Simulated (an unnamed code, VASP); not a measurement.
# One calculation of SiC, two programs

File INCAR:

```
SYSTEM = SiC
  PREC = Accurate
  ENCUT = 520
  EDIFF = 1E-6
  ISMEAR = 0
  SIGMA = 0.04
  LREAL = .False.
  LASPH = .True.
  NELM = 120
  ALGO = Normal
  ISIF = 2
  LWAVE = .False.
  LCHARG = .False.
  LDIPOL = .True.
  IDIPOL = 3
  DIPOL = 0.5 0.5 0.335
  GGA = CA
  NBANDS = 11
  GGA_COMPAT = .False.
  NELMDL = -8
```

File KPOINTS:

```
Automatic mesh
0
Gamma
  12 12 1
  0 0 0
```

File POSCAR:

```
SiC
1.0
    3.0216693945      0.0000000000      0.0000000000
   -1.5108346972      2.6168424575      0.0000000000
    0.0000000000      0.0000000000     22.4000000000
Si C
1 1
Direct
    0.3333333333      0.6666666667      0.3348698040
    0.6666666667      0.3333333333      0.3342634357
```

Input for the unnamed code:

```yaml
crystal:
  lattice:
    - [3.0216693945, 0.0, 0.0]
    - [-1.5108346972, 2.6168424575, 0.0]
    - [0.0, 0.0, 22.4]
  atoms:
    - { symbol: Si, position: [0.3333333333, 0.6666666667, 0.334869804] }
    - { symbol: C, position: [0.6666666667, 0.3333333333, 0.3342634357] }
basis:
  ecutwfc: 420
kpoints:
  mp_grid: { grid: [12, 12, 1] }
hamiltonian:
  xc: lda
  pseudopotentials: { kind: paw, paw: { folder: soft_1 } }
scf:
  occupations: { method: gaussian, width: 0.04 }
  n_extra_bands: 6
  max_iter: 160
output:
  forces: true
  eigenvalues: true
efield:
  axis: 3
  dipole_correction: true
```

Alike in both runs: task single point; functional LDA; k mesh 12 × 12 × 1; occupations gaussian, width 0.04 eV; no spin polarisation.

```csv
,VASP,unnamed code
version,VASP 6.6.1,unnamed code
potentials or method,"VASP PAW LDA potentials, release 64 (Si, C)","scalar-relativistic, plane waves, PAW"
plane-wave cutoff (eV),520,420
valence electrons in the cell,8,8
```

The unnamed code gave:

| Property | Result |
| --- | --- |
| gap on the k mesh at the Fermi level (eV) | 2.62 |
| least direct gap on the mesh (eV) | 2.74 |
| rms of the force components (eV/Å) | 0.045 |

Question: What did VASP give for the same quantities?

Answer: gap on the k mesh at the Fermi level (eV): 2.60; least direct gap on the mesh (eV): 2.73; rms of the force components (eV/Å): 0.046.

The unnamed code warns that its potentials were made for another functional, while VASP's fit it. LDA's correlation is that of Perdew and Zunger in VASP and of Perdew and Wang (1992) in the unnamed code. Atom by atom the forces differ by 0.000 eV/Å (rms over components).

Cost of the runs:

- unnamed code: 2.2 s of wall time on 2 threads of an Intel Xeon Platinum 8488C (Sapphire Rapids), started by `dft run input.yaml --threads 2 --pin off --max-ram 5120MiB --backend cpu --events-out ev --progress --plain --runs-dir out`.

Each run was timed once on a host shared with other jobs, which can slow it. A time includes anything else that the run computed. The unnamed code was a development build. These times show the scale of the cost.
